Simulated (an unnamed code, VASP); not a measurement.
# Eu: VASP beside the unnamed code

```
CELL_PARAMETERS angstrom
-2.05443 2.05443 2.05443
2.05443 -2.05443 2.05443
2.05443 2.05443 -2.05443
ATOMIC_POSITIONS crystal
Eu 0.00000 0.00000 0.00000
```

Alike in both runs: task single point; functional LDA; k mesh 11 × 11 × 11; occupations gaussian, width 0.01 eV; collinear spin.

|  | VASP | unnamed code |
| --- | --- | --- |
| version | VASP 6.6.1 | unnamed code |
| potentials or method | VASP PAW PBE potentials, release 64 (Eu) | plane waves (420 eV) with PAW, scalar-relativistic |
| plane-wave cutoff (eV) | 520 | 420 |
| valence electrons in the cell | 17 | 17 |

The unnamed code gave:

* pressure (GPa): 0.0
* net moment per atom (μB): 7.18
* size of the moment on the site where the two differ most (μB): 6.94

Problem. Which values does VASP return?

Solution. Pressure (GPa): -0.4; net moment per atom (μB): 7.08; size of the moment on the site where the two differ most (μB): 6.62.

The net moments are unlike, so the other rows may belong to different states. VASP's potentials were made for PBE, not for LDA, and the unnamed code warns of the same on its side. LDA's correlation is that of Perdew and Zunger in VASP and of Perdew and Wang (1992) in the unnamed code. Site moments also hang on the region over which each program counts them.

Spin-orbit coupling is off throughout.

Run times:

|  | VASP | unnamed code |
| --- | --- | --- |
| wall time | not given | 3.9 s |
| run on | 1 core | 2 threads |
| processor | Intel Xeon 6975P-C (Granite Rapids) | Arm Neoverse V1 |
| launch command | `mpirun -np 1 vasp_std > vasp.out` | `dft run input.yaml --threads 2 --pin off --max-ram 5120MiB --backend cpu --events-out ev --progress --plain --runs-dir out` |

Each run was timed once on a shared host, so it is rough. A run may also have computed things that aren't shown. The unnamed code was a development build.
